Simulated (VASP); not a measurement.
Write the native input for VASP 6.6.1 that does the following.

* Task: single point
* Functional: HSE06
* Potentials or basis: VASP PAW PBE potentials, release 64 (Al, N)
* Cutoff: 520 eV
* k mesh: 8 × 8 × 8
* Occupations: gaussian, width 0.01 eV
* Spin: no spin polarisation
* Dipole correction: no
* Grid for exact exchange (PRECFOCK): Normal
* Further INCAR settings: ALGO = Normal; EDIFF = 1e-06; NBANDS = 11
* Share of exact exchange: 0.25
* Screening parameter: 0.2079 1/Å

Crystal: AlN.

```
Al N
1.0
    -0.01936    2.18736    2.18736
     2.18736   -0.01936    2.18736
     2.18736    2.18736   -0.01936
Al N
1 1
Direct
  0.99945 0.99945 0.99945
  0.25055 0.25055 0.25055
```

This cell differs from its parent crystal: epitaxial 111 strain +1.0%.

The input as run:

POSCAR

```
AlN
1.0
   -0.0193629625      2.1873622141      2.1873622141
    2.1873622141     -0.0193629625      2.1873622141
    2.1873622141      2.1873622141     -0.0193629625
Al N
1 1
Direct
   -0.0005535533     -0.0005535533     -0.0005535533
    0.2505535533      0.2505535533      0.2505535533
```

INCAR.step1

```
  PREC = Accurate
  ENCUT = 520
  EDIFF = 1E-5
  ISMEAR = 0
  SIGMA = 0.01
  LREAL = False
  LASPH = True
  NELM = 80
  ALGO = Normal
  ISIF = 2
  LWAVE = True
  LCHARG = False
  GGA = PE
  NBANDS = 11
```

INCAR.step2

```
  PREC = Accurate
  ENCUT = 520
  EDIFF = 1E-6
  ISMEAR = 0
  SIGMA = 0.01
  LREAL = False
  LASPH = True
  NELM = 80
  ALGO = Normal
  ISIF = 2
  LWAVE = False
  LCHARG = False
  GGA = PE
  LHFCALC = True
  HFSCREEN = 0.2079
  PRECFOCK = Normal
  ISTART = 1
  NBANDS = 11
```

KPOINTS

```
regular mesh
0
Gamma
  8 8 8
```

Potentials or basis: VASP PAW PBE potentials, release 64 (Al, N).

Command:

```sh
$ cat potpaw_PBE.64/Al/POTCAR potpaw_PBE.64/N/POTCAR > POTCAR
$ cp INCAR.step1 INCAR
$ mpirun -np 1 vasp_std > vasp.out
$ cp INCAR.step2 INCAR
$ mpirun -np 1 vasp_std > vasp.out
```

Results of the run:

The pressure is -4.2 GPa, the largest force is 0.003 eV/Å and the band gap on the k mesh is 4.46 eV (least direct gap 5.30 eV).

Caveat: the cell differs from its parent crystal (epitaxial 111 strain +1.0%); the cell stands under tension; the structure was generated, so it needn't be the stable form of AlN; the PAW data sets were made with another functional, which shifts forces and pressure a little.

It took 68 min on 1 thread of Oxide Virtual Turin-like Processor, with other jobs on the host, peak memory 0.23 GiB.
